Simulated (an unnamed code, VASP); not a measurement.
Two plane-wave programs on InC2

```
In C
1.0
     5.11202    0.00000    0.00000
     0.00000    5.11202    0.00000
     0.00000    0.00000    5.11202
In C
4 8
Direct
  0.00000 0.00000 0.00000
  0.50000 0.00000 0.50000
  0.50000 0.50000 0.00000
  0.00000 0.50000 0.50000
  0.61901 0.88099 0.11901
  0.88099 0.11901 0.61901
  0.11901 0.61901 0.88099
  0.38099 0.38099 0.38099
  0.61901 0.61901 0.61901
  0.88099 0.38099 0.11901
  0.11901 0.88099 0.38099
  0.38099 0.11901 0.88099
```

Alike in both runs: task relaxation of cell and atoms; functional PBE; k mesh 4 × 4 × 4; occupations gaussian, width 0.1 eV; no spin polarisation.

```csv
,VASP,unnamed code
version,VASP 6.6.1,unnamed code
potentials or method,"VASP PAW PBE potentials, release 64 (In_d, C)","scalar-relativistic, plane waves, PAW"
plane-wave cutoff (eV),600,420
valence electrons in the cell,84,84
```

The unnamed code gave:

| Item | Value |
| --- | --- |
| gap on the k mesh at the Fermi level, each at its own relaxed structure (eV) | none |
| relaxed volume (Å³/atom) | 14.30 |
| relaxed length of the cell vector where the two differ most in proportion (Å) | 5.557 |

Task: Which values does VASP return?

Result: gap on the k mesh at the Fermi level, each at its own relaxed structure (eV): none; relaxed volume (Å³/atom): 14.32; relaxed length of the cell vector where the two differ most in proportion (Å): 5.559.

A gap of «none» marks a metal or a gap that the smearing closes.

Noted on VASP's run: the volume moved by over 15 %.

How long it took:

- unnamed code: 56 s of wall time on 1 thread of an Arm Neoverse V2, started by `dft run input.yaml --threads 1 --pin off --max-ram 2560MiB --backend cpu --events-out ev --progress --plain --runs-dir out`.

Each run was timed once on a shared host, so it is rough. The unnamed code's time covers its whole relaxation, of 11 steps. The unnamed code was a development build. These times show the scale of the cost.
